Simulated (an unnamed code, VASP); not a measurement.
This is a calculation of HfB for VASP 6.6.1.

File INCAR:

```
SYSTEM = HfB
ALGO = Normal
EDIFF = 1E-6
ENCUT = 520
GGA = PS
ISIF = 2
ISMEAR = -1
LASPH = .True.
LCHARG = .True.
LELF = .True.
LREAL = .False.
LVHAR = .True.
LWAVE = .False.
NBANDS = 14
NELM = 80
PREC = Accurate
SIGMA = 0.05
```

KPOINTS

```
k-points
0
Gamma
  10 10 10
  0 0 0
```

The input POSCAR:

```
HfB
1.0
    0.0000000000      2.3100000000      2.3100000000
    2.3100000000      0.0000000000      2.3100000000
    2.3100000000      2.3100000000      0.0000000000
Hf B
1 1
Direct
    0.4967940000      0.5114140000      0.5084570000
   -0.0096450000     -0.0053920000     -0.0071830000
```

Potentials or basis: VASP PAW PBE potentials, release 64 (Hf_pv, B).

Launch:

```bash
$ cat potpaw_PBE.64/Hf_pv/POTCAR potpaw_PBE.64/B/POTCAR > POTCAR
$ mpirun -np 1 vasp_std > vasp.out
```

**Question.** Set up the same calculation for the unnamed code. Potentials there: all-electron LAPW, scalar-relativistic.

**Answer.** As run (the cutoff follows the program's own potentials):

File input.yaml:

```yaml
crystal:
  lattice:
    - [0.0, 2.31, 2.31]
    - [2.31, 0.0, 2.31]
    - [2.31, 2.31, 0.0]
  atoms:
    - { symbol: Hf, position: [0.496794, 0.511414, 0.508457] }
    - { symbol: B, position: [-0.009645, -0.005392, -0.007183] }
kpoints:
  mp_grid: { grid: [10, 10, 10] }
scf:
  occupations: { method: fermi_dirac, width: 0.05 }
hamiltonian:
  xc: pbesol
  pseudopotentials: { kind: all_electron, lapw: { basis_error: 0.001 } }
output:
  forces: true
  stress: true
  eigenvalues: true
  populations: true
```

Potentials or basis: all-electron LAPW, scalar-relativistic.

Launch:

```sh
$ dft run input.yaml --threads 1 --pin off --max-ram 3072MiB --backend cpu --events-out ev --progress --plain --runs-dir out
```

Both were run:

|  | VASP | unnamed code | unnamed code less VASP |
| --- | --- | --- | --- |
| gap on the k mesh at the Fermi level (eV) | none | none | - |
| pressure (GPa) | 25.1 | 24.0 | -1.07 |
| traceless stress, the component that is largest in VASP (GPa) | 0.58 | 0.57 | -0.013 |
| rms of the force components (eV/Å) | 0.674 | 0.670 | -0.0031 |

VASP's potentials were made for PBE, not for PBEsol. Atom by atom the forces differ by 0.003 eV/Å (rms over components). A gap of «none» marks a metal or a gap that the smearing closes. The unnamed code ran all-electron here, and VASP with PAW potentials.

Spin-orbit coupling is off throughout.

Run times:

- unnamed code: 183 s of wall time on 1 thread of an Arm Neoverse V2, started by `dft run input.yaml --threads 1 --pin off --max-ram 3072MiB --backend cpu --events-out ev --progress --plain --runs-dir out`.

Each time is that of a single run on a shared host, so it is rough. A run may also have computed things that aren't shown. The unnamed code was a development build. These times show the scale of the cost.
